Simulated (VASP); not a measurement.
# SnO in VASP: notebook, part 2 of 2

VASP 6.6.1.

## 3. Single point, PBE+D3(BJ) (layers slid over each other)

INCAR reads:

```
ALGO = Normal ; DIPOL = 0.5 0.5 0.399
EDIFF = 1E-6 ; ENCUT = 520
GGA = PE ; GGA_COMPAT = False
IDIPOL = 3 ; ISIF = 2
ISMEAR = 0 ; IVDW = 12
LASPH = True ; LCHARG = True
LDIPOL = True ; LELF = True
LREAL = False ; LVACPOTAV = True
LVHAR = True ; LWAVE = False
NBANDS = 50 ; NELM = 120
NELMDL = -8 ; PREC = Accurate
SIGMA = 0.05
```

KPOINTS reads:

```
k-points
0
Gamma
  7 7 1
```

POSCAR reads:

```
SnO
1.0
    3.8201713480      0.0000000000      0.0000000000
    0.0000000000      3.8201713480      0.0000000000
    0.0000000000      0.0000000000     22.2260704682
Sn O
4 4
Direct
    0.5000000000      0.0000000000      0.2024649389
    0.0000000000      0.5000000000      0.3087831132
    0.3750000000      0.8750000000      0.4887519478
   -0.1250000000      1.3750000000      0.5950701221
    0.0000000000      0.0000000000      0.2556240261
    0.5000000000      0.5000000000      0.2556240261
   -0.1250000000      0.8750000000      0.5419110350
    0.3750000000      1.3750000000      0.5419110350
```

Potentials or basis: VASP PAW PBE potentials, release 64 (Sn_d, O).

The run is started by

```console
$ cat potpaw_PBE.64/Sn_d/POTCAR potpaw_PBE.64/O/POTCAR > POTCAR
$ mpirun -np 1 vasp_std > vasp.out
```

OUTCAR:

```text
EDIFF = 1E-6
   ENCUT = 520
   GGA = PE
   ISIF = 2
   ISMEAR = 0
   IVDW = 12
   LASPH = True
   LREAL = False
   NELM = 120
   NELMDL = -8
   PREC = Accurate
 IVDW          = 12

 ion  position               nearest neighbor table
   1  0.500  0.000  0.202-   5 2.25   6 2.25   6 2.25   5 2.25   2 3.59   2 3.59   2 3.59   2 3.59

   2  0.000  0.500  0.309-   5 2.25   6 2.25   5 2.25   6 2.25   1 3.59   1 3.59   1 3.59   1 3.59

   3  0.375  0.875  0.489-   7 2.25   8 2.25   8 2.25   7 2.25   4 3.59   4 3.59   4 3.59   4 3.59

   4  0.875  0.375  0.595-   7 2.25   8 2.25   7 2.25   8 2.25   3 3.59   3 3.59   3 3.59   3 3.59

   5  0.000  0.000  0.256-   2 2.25   2 2.25   1 2.25   1 2.25
   6  0.500  0.500  0.256-   2 2.25   2 2.25   1 2.25   1 2.25
   7  0.875  0.875  0.542-   4 2.25   4 2.25   3 2.25   3 2.25
   8  0.375  0.375  0.542-   4 2.25   4 2.25   3 2.25   3 2.25

  LATTYP: Found a simple tetragonal cell.
 ALAT       =     3.8201713480
 C/A-ratio  =     5.8180820815

  Lattice vectors:

 A1 = (   3.8201713480,   0.0000000000,   0.0000000000)
 A2 = (   0.0000000000,   3.8201713480,   0.0000000000)
 A3 = (   0.0000000000,   0.0000000000,  22.2260704682)

Analysis of symmetry for initial positions (statically):
=====================================================================
 Subroutine PRICEL returns:
 Original cell was already a primitive cell.

 Routine SETGRP: Setting up the symmetry group for a
 simple tetragonal supercell.

 Subroutine GETGRP returns: Found  4 space group operations
 (whereof  1 operations were pure point group operations)
 out of a pool of 16 trial point group operations.

The static configuration has the point symmetry C_1 .
 The point group associated with its full space group is C_2h.

Analysis of symmetry for dynamics (positions and initial velocities):
=====================================================================
 Subroutine PRICEL returns:
 Original cell was already a primitive cell.

 Routine SETGRP: Setting up the symmetry group for a
 simple tetragonal supercell.

 Subroutine GETGRP returns: Found  4 space group operations
 (whereof  1 operations were pure point group operations)
 out of a pool of 16 trial point group operations.

The dynamic configuration has the point symmetry C_1 .
 The point group associated with its full space group is C_2h.

 Subroutine INISYM returns: Found  4 space group operations
 (whereof  1 operations are pure point group operations),
 and found     1 'primitive' translations

----------------------------------------------------------------------------------------

                                     Primitive cell

  volume of cell :     324.3608

  direct lattice vectors                    reciprocal lattice vectors
     3.820171348  0.000000000  0.000000000     0.261768363  0.000000000  0.000000000
     0.000000000  3.820171348  0.000000000     0.000000000  0.261768363  0.000000000
     0.000000000  0.000000000 22.226070468     0.000000000  0.000000000  0.044992209

  length of vectors
     3.820171348  3.820171348 22.226070468     0.261768363  0.261768363  0.044992209

[... 63 lines left out ...]
  0.428571  0.428571  0.000000      2.000000
 -0.428571  0.428571  0.000000      2.000000
   k-points           NKPTS =     16   k-points in BZ     NKDIM =     16   number of bands    NBANDS=     50
   number of dos      NEDOS =    301   number of ions     NIONS =      8
   total plane-waves  NPLWV = 131712
   dimension x,y,z NGX =    28 NGY =   28 NGZ =  168
   dimension x,y,z NGXF=    56 NGYF=   56 NGZF=  336
   ions per type =               4   4
   NGX,Y,Z   is equivalent  to a cutoff of  12.19, 12.19, 12.57 a.u.
   NGXF,Y,Z  is equivalent  to a cutoff of  24.37, 24.37, 25.13 a.u.
 SYSTEM =  unknown system
   PREC   = accura    normal or accurate (medium, high low for compatibility)
   ISTART =      0    job   : 0-new  1-cont  2-samecut
   ICHARG =      2    charge: 1-file 2-atom 10-const
   ISPIN  =      1    spin polarized calculation?
   LNONCOLLINEAR =      F non collinear calculations
   LSORBIT =      F    spin-orbit coupling
   LASPH  =      T    aspherical Exc in radial PAW
   ENCUT  =  520.0 eV  38.22 Ry    6.18 a.u.   7.10  7.10 41.33*2*pi/ulx,y,z
   NELM   =    120;   NELMIN=  2; NELMDL= -8     # of ELM steps
   EDIFF  = 0.1E-05   stopping-criterion for ELM
   LREAL  =      F    real-space projection
   EDIFFG = 0.1E-04   stopping-criterion for IOM
   NSW    =      0    number of steps for IOM
   IBRION =     -1    ionic relax: 0-MD 1-quasi-New 2-CG
   NFREE  =      0    steps in history (QN), initial steepest desc. (CG)
   ISIF   =      2    stress and relaxation
   ISYM   =      2    0-nonsym 1-usesym 2-fastsym
   POTIM  = 0.5000    time-step for ionic-motion
   TEBEG  =    0.0;   TEEND  =   0.0 temperature during run
   PSTRESS=    0.0 pullay stress
   NELECT =      80.0000    total number of electrons
   NUPDOWN=      -1.0000    fix difference up-down
   EMIN   =  10.00;   EMAX   =-10.00  energy-range for DOS
   EFERMI =   0.00;   METHOD = LEGACY
   ISMEAR =     0;   SIGMA  =   0.05  broadening in eV -4-tet -1-fermi 0-gaus
   EFERMI_NEDOS =   21; number of points for ismear=-14 and -15
   IALGO  =     38    algorithm
   IMIX   =      4    mixing-type and parameters
     AMIX     =   0.40;   BMIX     =  1.00
     AMIX_MAG =   1.60;   BMIX_MAG =  1.00
  volume/ion in A,a.u.               =      40.55       273.61
  Fermi-wavevector in a.u.,A,eV,Ry     =   1.026665  1.940115 14.341095  1.054041
  Thomas-Fermi vector in A             =   2.160570
   LORBIT       =      0    0 simple, 1 ext, 2 COOP (PROOUT), +10 PAW based schemes
   GGA     = PE    functional components
   LHFCALC =     F    Hartree Fock is set to
   AEXX    =    0.0000 exact exchange contribution
   IVDW    =    12    specifies the selected vdW correction
   LEPSILON=     F    determine dielectric tensor
   LRPA    =     F    only Hartree local field effects (RPA)
 non-spin polarized calculation
 Gauss-broadening in eV      SIGMA  =   0.05
  energy-cutoff  :      520.00
  volume of cell :      324.36
 maximum number of plane-waves:      8769
   NGX = 15   NGY = 15   NGZ = 83

 dipolmoment           0.000000      0.000000     -0.000002 electrons x Angstroem

 number of electron      79.9999971 magnetization

 dipolmoment           0.000000      0.000000      0.000000 electrons x Angstroem

 Free energy of the ion-electron system (eV)
  ---------------------------------------------------
  ext. energy  EPLUGINS =         0.00000000
  ---------------------------------------------------
  free energy    TOTEN  =       -45.19642111 eV

  energy without entropy =      -45.19642111  energy(sigma->0) =      -45.19642111

 E-fermi :   0.0320     XC(G=0):  -5.3083

 val. band max:       -0.1869227768   @ k =   0.1429   0.0000   0.0000
 cond. band min:       2.3380689773   @ k =   0.0000   0.0000   0.0000
 fundamental gap:      2.5249917541
 Fermi energy:         0.0320414210

 k-point     1 :       0.0000    0.0000    0.0000
  band No.  band energies     occupation
      1     -21.0636      2.00000
      2     -21.0635      2.00000
      3     -20.7032      2.00000
      4     -20.7031      2.00000
      5     -20.6654      2.00000
      6     -20.6652      2.00000
[... 837 lines left out ...]
     49       5.8693      0.00000
     50       6.2822      0.00000

------------------------ aborting loop because EDIFF is reached ----------------------------------------

 Edisp (eV)   -1.25696

 E8    (eV) :    -0.5564

  FORCE on cell =-STRESS in cart. coord.  units (eV):
  Direction    XX          YY          ZZ          XY          YZ          ZX
  --------------------------------------------------------------------------------------
  -------------------------------------------------------------------------------------
  Total       0.14158     0.14158    -0.37810     0.01976     0.14564     0.14564
  in kB       0.69936     0.69936    -1.86762     0.09758     0.71940     0.71940
  external pressure =       -0.16 kB  Pullay stress =        0.00 kB

 VOLUME and BASIS-vectors are now :
 -----------------------------------------------------------------------------
  energy-cutoff  :      520.00
  volume of cell :      324.36
      direct lattice vectors                 reciprocal lattice vectors
     3.820171348  0.000000000  0.000000000     0.261768363  0.000000000  0.000000000
     0.000000000  3.820171348  0.000000000     0.000000000  0.261768363  0.000000000
     0.000000000  0.000000000 22.226070468     0.000000000  0.000000000  0.044992209

 POSITION                                       TOTAL-FORCE (eV/Angst)
 -----------------------------------------------------------------------------------
      1.91009      0.00000      4.50000        -0.002930     -0.002930     -0.075571
      0.00000      1.91009      6.86304        -0.012914     -0.012914      0.175019
      1.43256      3.34265     10.86304         0.012914      0.012914     -0.175019
      3.34265      1.43256     13.22607         0.002930      0.002930      0.075571
      0.00000      0.00000      5.68152         0.005838     -0.016584      0.014251
      1.91009      1.91009      5.68152        -0.016584      0.005838      0.014251
      3.34265      3.34265     12.04455         0.016584     -0.005838     -0.014251
      1.43256      1.43256     12.04455        -0.005838      0.016584     -0.014251
 -----------------------------------------------------------------------------------
    total drift:                               -0.000000     -0.000000     -0.000002

  FREE ENERGIE OF THE ION-ELECTRON SYSTEM (eV)
  ---------------------------------------------------
  free  energy   TOTEN  =       -46.4533839237 eV

  energy  without entropy=      -46.4533839237  energy(sigma->0) =      -46.45338392

 vacuum level on the upper side and lower side of the slab         4.920         4.920
```

It took 7.3 min on 1 thread of Oxide Virtual Turin-like, shared host; peak memory 0.41 GiB.

Results:

```
Free energy                : -46.4534 eV
Largest force              : 0.176 eV/Å
Band gap on the k mesh     : 2.52 eV (least direct gap 2.54 eV)
Dispersion energy per atom : -0.157 eV
```

Forces in eV/Å, atoms in the order of the input:
```
Sn  -0.003 -0.003 -0.076
Sn  -0.013 -0.013  0.175
Sn   0.013  0.013 -0.175
Sn   0.003  0.003  0.076
O    0.006 -0.017  0.014
O   -0.017  0.006  0.014
O    0.017 -0.006 -0.014
O   -0.006  0.017 -0.014
```

Caveat: the cell differs from its parent crystal (layers slid over each other); spin-orbit coupling is left out, which moves the levels of the heavy elements.
